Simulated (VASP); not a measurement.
# LiBe16 (a cell with a defect) in VASP: notebook

LiBe16 (a cell with a defect) is run at these levels: r2SCAN; tasks: single point.

Everything below comes from runs of VASP 6.6.1. Logs are shortened: lines on timing, memory, paths and dates and some standing lists are left out, and cuts for length are marked.

## 1. The cell of the first run

The cell holds a defect, 17 atoms: a = 4.580 Å, b = 3.966 Å, c = 7.177 Å, α = 90.00°, β = 90.00°, γ = 90.00°.

## 2. Single point, r2SCAN

The input, POSCAR:

```
LiBe16
1.0
   -2.2900000000     -3.9663960000      0.0000000000
    3.4350000000     -1.9831980000      0.0000000000
    0.0000000000      0.0000000000      7.1768600000
Be Li
16 1
Direct
    0.7486671632      0.4597481233     -0.0138676246
    0.4981730035      0.3262218859      0.2387654211
    0.7463409115      0.4536261099      0.4738589021
    0.4855833783      0.4171580601      0.7279441148
    0.4930506362     -0.0092588190      0.0072544260
    0.2536159864      0.8231253592      0.2436968256
    0.5001014320     -0.0209315053      0.5002163899
    0.3081498319      0.8410006158      0.7541474963
    0.2475707486      0.4959234394     -0.0079095872
    0.0040805271      0.3172184591      0.2350572535
    0.2422174345      0.4960491776      0.4821930482
    0.0894238483      0.2463710663      0.7398987858
    0.0034763063     -0.0255770767     -0.0055046357
    0.7528402650      0.8224253878      0.2434836405
    0.0042269212     -0.0099736100      0.4841408360
    0.7164384340      1.0531033519      0.7621820685
   -0.0930819549      0.6583931072      0.7208404511
```

The input, INCAR.step1:

```
SYSTEM = LiBe16
  PREC = Accurate
  ENCUT = 520
  ISMEAR = 0
  SIGMA = 0.1
  LREAL = Auto
  LASPH = .TRUE.
  NELM = 80
  NBANDS = 32
  GGA = PE
  ALGO = Normal
  EDIFF = 1E-4
  LWAVE = .TRUE.
  LCHARG = .FALSE.
```

The input, INCAR.step2:

```
SYSTEM = LiBe16
  PREC = Accurate
  ENCUT = 520
  EDIFF = 1E-6
  ISMEAR = 0
  SIGMA = 0.1
  LREAL = Auto
  LASPH = .TRUE.
  NELM = 80
  ALGO = Normal
  ISIF = 2
  LWAVE = .FALSE.
  LCHARG = .FALSE.
  METAGGA = R2SCAN
  LMIXTAU = .TRUE.
  NBANDS = 32
  ISTART = 1
```

The input, KPOINTS:

```
Automatic mesh
0
G
  5 5 3
  0 0 0
```

Potentials or basis: VASP PAW PBE potentials, release 64 (Be, Li_sv).

Run with:

```console
$ cat potpaw_PBE.64/Be/POTCAR potpaw_PBE.64/Li_sv/POTCAR > POTCAR
$ cp INCAR.step1 INCAR
$ mpirun -np 1 vasp_std > vasp.out
$ cp INCAR.step2 INCAR
$ mpirun -np 1 vasp_std > vasp.out
```

OUTCAR:

```text
SYSTEM = LiBe16
   PREC = Accurate
   ENCUT = 520
   EDIFF = 1E-6
   ISMEAR = 0
   LREAL = Auto
   LASPH = .TRUE.
   NELM = 80
   ISIF = 2
   METAGGA = R2SCAN
   ISTART = 1

 ion  position               nearest neighbor table
   1  0.749  0.460  0.986-  17 2.18   5 2.20  10 2.21   2 2.21   4 2.22  13 2.25  16 2.28   9 2.29
                             9 2.30  14 2.34  13 2.35
   2  0.498  0.326  0.239-   3 2.10   5 2.13  11 2.21   1 2.21   9 2.21  10 2.26   6 2.27  14 2.29
                             6 2.29  14 2.31  10 2.32   7 2.33
   3  0.746  0.454  0.474-  17 2.08   2 2.10  10 2.15   4 2.18  15 2.19   7 2.20  14 2.21  11 2.28
                            11 2.32   7 2.38
   4  0.486  0.417  0.728-  16 1.81   8 1.88  12 1.94  11 2.11  17 2.15   3 2.18   9 2.21   1 2.22
                             7 2.39
   5  0.493  0.991  0.007-  16 2.05   8 2.09   6 2.13   2 2.13  14 2.18   1 2.20  13 2.25   9 2.26
                             9 2.30  13 2.34
   6  0.254  0.823  0.244-   5 2.13  11 2.15  15 2.17  13 2.21   9 2.22   7 2.25   2 2.27  10 2.27
                            14 2.29   2 2.29  14 2.29  10 2.31
   7  0.500  0.979  0.500-   8 2.10  16 2.15   3 2.20   6 2.25  11 2.25  14 2.26  15 2.27  15 2.31
                             2 2.33  11 2.37   3 2.38   4 2.39
   8  0.308  0.841  0.754-   4 1.88  12 1.90  17 1.99  16 2.05   5 2.09   7 2.10   9 2.21  13 2.28

   9  0.248  0.496  0.992-  12 2.19  10 2.19  13 2.20   8 2.21   4 2.21   2 2.21   6 2.22   5 2.26
                             1 2.29   1 2.30   5 2.30  13 2.35
  10  0.004  0.317  0.235-   3 2.15   9 2.19  13 2.20  11 2.20   1 2.21  15 2.21   2 2.26   6 2.27
                            14 2.28   6 2.31  14 2.31   2 2.32
  11  0.242  0.496  0.482-   4 2.11   6 2.15  10 2.20   2 2.21  12 2.21  15 2.24   7 2.25   3 2.28
                            15 2.28   3 2.32   7 2.37  17 2.39
  12  0.089  0.246  0.740-  17 1.84  16 1.88   8 1.90   4 1.94  15 2.13  13 2.16   9 2.19  11 2.21
                            17 2.48
  13  0.003  0.974  0.994-  16 2.15  12 2.16  10 2.20   9 2.20   6 2.21  14 2.21   5 2.25   1 2.25
                             8 2.28   5 2.34   9 2.35   1 2.35  17 2.37
  14  0.753  0.822  0.243-   5 2.18  15 2.18   3 2.21  13 2.21   7 2.26  10 2.28   6 2.29   2 2.29
                             6 2.29  10 2.31   2 2.31   1 2.34
  15  0.004  0.990  0.484-  12 2.13   6 2.17  14 2.18   3 2.19  17 2.19  10 2.21  11 2.24   7 2.27
                            11 2.28   7 2.31
  16  0.716  0.053  0.762-   4 1.81  17 1.82  12 1.88   5 2.05   8 2.05   7 2.15  13 2.15   1 2.28

  17  0.907  0.658  0.721-  16 1.82  12 1.84   8 1.99   3 2.08   4 2.15   1 2.18  15 2.19  13 2.37
                            11 2.39  12 2.48

  LATTYP: Found a simple orthorhombic cell.
 ALAT       =     3.9663962620
 B/A-ratio  =     1.1547004875
 C/A-ratio  =     1.8094157835

  Lattice vectors:

 A1 = (  -3.4350000000,   1.9831980000,   0.0000000000)
 A2 = (  -2.2900000000,  -3.9663960000,   0.0000000000)
 A3 = (   0.0000000000,   0.0000000000,   7.1768600000)

Analysis of symmetry for initial positions (statically):
=====================================================================
 Subroutine PRICEL returns:
 Original cell was already a primitive cell.

 Routine SETGRP: Setting up the symmetry group for a
 simple orthorhombic supercell.

 Subroutine GETGRP returns: Found  1 space group operations
 (whereof  1 operations were pure point group operations)
 out of a pool of  8 trial point group operations.

The static configuration has the point symmetry C_1 .

Analysis of symmetry for dynamics (positions and initial velocities):
=====================================================================
 Subroutine PRICEL returns:
 Original cell was already a primitive cell.

 Routine SETGRP: Setting up the symmetry group for a
 simple orthorhombic supercell.

 Subroutine GETGRP returns: Found  1 space group operations
 (whereof  1 operations were pure point group operations)
 out of a pool of  8 trial point group operations.

The dynamic configuration has the point symmetry C_1 .

 Subroutine INISYM returns: Found  1 space group operations
 (whereof  1 operations are pure point group operations),
 and found     1 'primitive' translations

----------------------------------------------------------------------------------------

                                     Primitive cell

  volume of cell :     130.3755

[... 53 lines left out ...]
 generate k-points for:    5    5    3

 Generating k-lattice:

  Cartesian coordinates                     Fractional coordinates (reciprocal lattice)
    -0.021834061 -0.037817707  0.000000000     0.200000000  0.000000000  0.000000000
     0.043668122 -0.025211804  0.000000000     0.000000000  0.200000000  0.000000000
     0.000000000  0.000000000  0.046445567     0.000000000  0.000000000  0.333333333

  Length of vectors
     0.043668125  0.050423605  0.046445567

  Shift w.r.t. Gamma in fractional coordinates (k-lattice)
     0.000000000  0.000000000  0.000000000

 Subroutine IBZKPT returns following result:
 ===========================================

 Found     38 irreducible k-points:

 Following reciprocal coordinates:
            Coordinates               Weight
  0.000000  0.000000  0.000000      1.000000
  0.200000  0.000000  0.000000      2.000000
  0.400000  0.000000  0.000000      2.000000
  0.000000  0.200000  0.000000      2.000000
  0.200000  0.200000  0.000000      2.000000
 -0.200000  0.200000  0.000000      2.000000
[... 16 lines left out ...]
  0.200000 -0.200000 -0.333333      2.000000
 -0.200000 -0.200000  0.333333      2.000000
 [... further k-points ...]
   k-points           NKPTS =     38   k-points in BZ     NKDIM =     38   number of bands    NBANDS=     32
   number of dos      NEDOS =    301   number of ions     NIONS =     17
   total plane-waves  NPLWV =  58320
   dimension x,y,z NGX =    36 NGY =   30 NGZ =   54
   dimension x,y,z NGXF=    72 NGYF=   60 NGZF=  108
   ions per type =              16   1
   NGX,Y,Z   is equivalent  to a cutoff of  13.07, 12.57, 12.51 a.u.
   NGXF,Y,Z  is equivalent  to a cutoff of  26.13, 25.15, 25.02 a.u.
 SYSTEM =  LiBe16
   PREC   = accura    normal or accurate (medium, high low for compatibility)
   ISTART =      1    job   : 0-new  1-cont  2-samecut
   ICHARG =      0    charge: 1-file 2-atom 10-const
   ISPIN  =      1    spin polarized calculation?
   LNONCOLLINEAR =      F non collinear calculations
   LSORBIT =      F    spin-orbit coupling
   LASPH  =      T    aspherical Exc in radial PAW
   ENCUT  =  520.0 eV  38.22 Ry    6.18 a.u.   8.52  7.37 13.34*2*pi/ulx,y,z
   NELM   =     80;   NELMIN=  2; NELMDL=  0     # of ELM steps
   EDIFF  = 0.1E-05   stopping-criterion for ELM
   LREAL  =      T    real-space projection
   EDIFFG = 0.1E-04   stopping-criterion for IOM
   NSW    =      0    number of steps for IOM
   IBRION =     -1    ionic relax: 0-MD 1-quasi-New 2-CG
   NFREE  =      0    steps in history (QN), initial steepest desc. (CG)
   ISIF   =      2    stress and relaxation
   ISYM   =      2    0-nonsym 1-usesym 2-fastsym
   POTIM  = 0.5000    time-step for ionic-motion
   TEBEG  =    0.0;   TEEND  =   0.0 temperature during run
   PSTRESS=    0.0 pullay stress
   NELECT =      35.0000    total number of electrons
   NUPDOWN=      -1.0000    fix difference up-down
   EMIN   =  10.00;   EMAX   =-10.00  energy-range for DOS
   EFERMI =   0.00;   METHOD = LEGACY
   ISMEAR =     0;   SIGMA  =   0.10  broadening in eV -4-tet -1-fermi 0-gaus
   EFERMI_NEDOS =   21; number of points for ismear=-14 and -15
   IALGO  =     38    algorithm
   IMIX   =      4    mixing-type and parameters
     AMIX     =   0.40;   BMIX     =  1.00
     AMIX_MAG =   1.60;   BMIX_MAG =  1.00
  volume/ion in A,a.u.               =       7.67        51.75
  Fermi-wavevector in a.u.,A,eV,Ry     =   1.056085  1.995711 15.174786  1.115315
  Thomas-Fermi vector in A             =   2.191307
   LORBIT       =      0    0 simple, 1 ext, 2 COOP (PROOUT), +10 PAW based schemes
   METAGGA = R2SCAN    functional components
   LHFCALC =     F    Hartree Fock is set to
   AEXX    =    0.0000 exact exchange contribution
   IVDW    =     0    specifies the selected vdW correction
   LEPSILON=     F    determine dielectric tensor
   LRPA    =     F    only Hartree local field effects (RPA)
 non-spin polarized calculation
 Gauss-broadening in eV      SIGMA  =   0.10
  energy-cutoff  :      520.00
  volume of cell :      130.38
 maximum number of plane-waves:      3529
 NGX is ok and might be reduce to    36

 number of electron      35.0000000 magnetization

 Free energy of the ion-electron system (eV)
  ---------------------------------------------------
  ext. energy  EPLUGINS =         0.00000000
  ---------------------------------------------------
  free energy    TOTEN  =       -66.82875202 eV

  energy without entropy =      -66.81339677  energy(sigma->0) =      -66.82107440

 E-fermi :   7.3222     XC(G=0): -11.3196

 val. band max:        7.3132908050   @ k =   0.2000   0.2000   0.3333
 cond. band min:       7.3263094742   @ k =   0.0000   0.4000   0.3333
 fundamental gap:      0.0130186692
 Fermi energy:         7.3221513163

 k-point     1 :       0.0000    0.0000    0.0000
  band No.  band energies     occupation
      1     -40.7085      2.00000
      2      -4.8354      2.00000
      3      -2.7390      2.00000
      4      -2.4806      2.00000
      5       0.6487      2.00000
      6       0.8094      2.00000
[... 757 lines left out ...]
     28      12.4306      0.00000
     29      12.8420      0.00000

 [... further k-points ...]

 [bands above 29 left out]

------------------------ aborting loop because EDIFF is reached ----------------------------------------

  FORCE on cell =-STRESS in cart. coord.  units (eV):
  Direction    XX          YY          ZZ          XY          YZ          ZX
  --------------------------------------------------------------------------------------
  -------------------------------------------------------------------------------------
  Total       14.7599082      9.9565305      3.7615209      1.0238895     -0.3008284     -0.0388524
  in kB      181.3836820    122.3552436     46.2251192     12.5825203     -3.6968633     -0.4774551
  external PRESSURE =     116.6546816 kB  Pullay stress =       0.0000000 kB

 VOLUME and BASIS-vectors are now :
 -----------------------------------------------------------------------------
  energy-cutoff  :      520.00
  volume of cell :      130.38
      direct lattice vectors                 reciprocal lattice vectors
    -2.290000000 -3.966396000  0.000000000    -0.109170306 -0.189088533  0.000000000
     3.435000000 -1.983198000  0.000000000     0.218340611 -0.126059022  0.000000000
     0.000000000  0.000000000  7.176860000     0.000000000  0.000000000  0.139336702

 POSITION                                       TOTAL-FORCE (eV/Angst)
 -----------------------------------------------------------------------------------
     -0.13521     -3.88128      7.07733        -0.034751      0.043348      0.081213
     -0.02024     -2.62291      1.71359        -0.021137      0.005772      0.030485
     -0.15091     -3.85991      3.40082        -0.038003     -0.019438      0.064529
      0.32095     -2.75332      5.22435         0.090683      0.036680      0.008385
      2.27411     -3.92047      0.05206        -0.044593      0.008557     -0.057552
      2.24665     -2.63836      1.74898        -0.026967      0.007354     -0.035621
[... 9 lines left out ...]
     -1.45823     -2.94699      5.47007         0.243820     -0.127667     -0.117059
      0.18474     -4.90292      5.17337         0.059505      0.120389      0.193247
 -----------------------------------------------------------------------------------
    total drift:                                0.016034      0.009011     -0.040064

  FREE ENERGIE OF THE ION-ELECTRON SYSTEM (eV)
  ---------------------------------------------------
  free  energy   TOTEN  =       -66.8287520234 eV

  energy  without entropy=      -66.8133967685  energy(sigma->0) =      -66.82107440
```

Wall time 13 min (1 thread of Intel Xeon Platinum 8488C (Sapphire Rapids), shared host); peak memory 0.3 GiB.

Results:

- Free energy: -66.8288 eV
- Largest force: 0.299 eV/Å
- Band gap on the k mesh: zero (an odd number of electrons rules out a gap without spin polarisation)

Forces on the atoms (eV/Å):
```
Be  -0.035  0.043  0.081
Be  -0.021  0.006  0.030
Be  -0.038 -0.019  0.065
Be   0.091  0.037  0.008
Be  -0.045  0.009 -0.058
Be  -0.027  0.007 -0.036
Be   0.021 -0.016 -0.068
Be  -0.023 -0.048 -0.086
Be   0.010  0.029  0.009
Be  -0.047  0.008  0.019
Be   0.043  0.004  0.029
Be  -0.105 -0.092 -0.032
Be   0.002  0.012 -0.022
Be  -0.049  0.004 -0.021
Be  -0.081  0.024  0.004
Be   0.244 -0.128 -0.117
Li   0.060  0.120  0.193
```

Levels at points of the mesh, in eV from the Fermi level:
```
           k point  band 15  band 16  band 17  band 18  band 19  band 20
(0.00, 0.00, 0.00)    -3.61    -1.03     0.22     0.28     0.67     0.84
```

Caveat: the cutoff is under 1.25 times the usual one of these potentials, so pressure, stress and relaxed cells hold a basis-set (Pulay) error; the PAW data sets were made with another functional, which shifts forces and pressure a little.

(Continued in part 2 of 2.)

The gap in the log of VASP goes by the Fermi energy; the results here count the filled bands.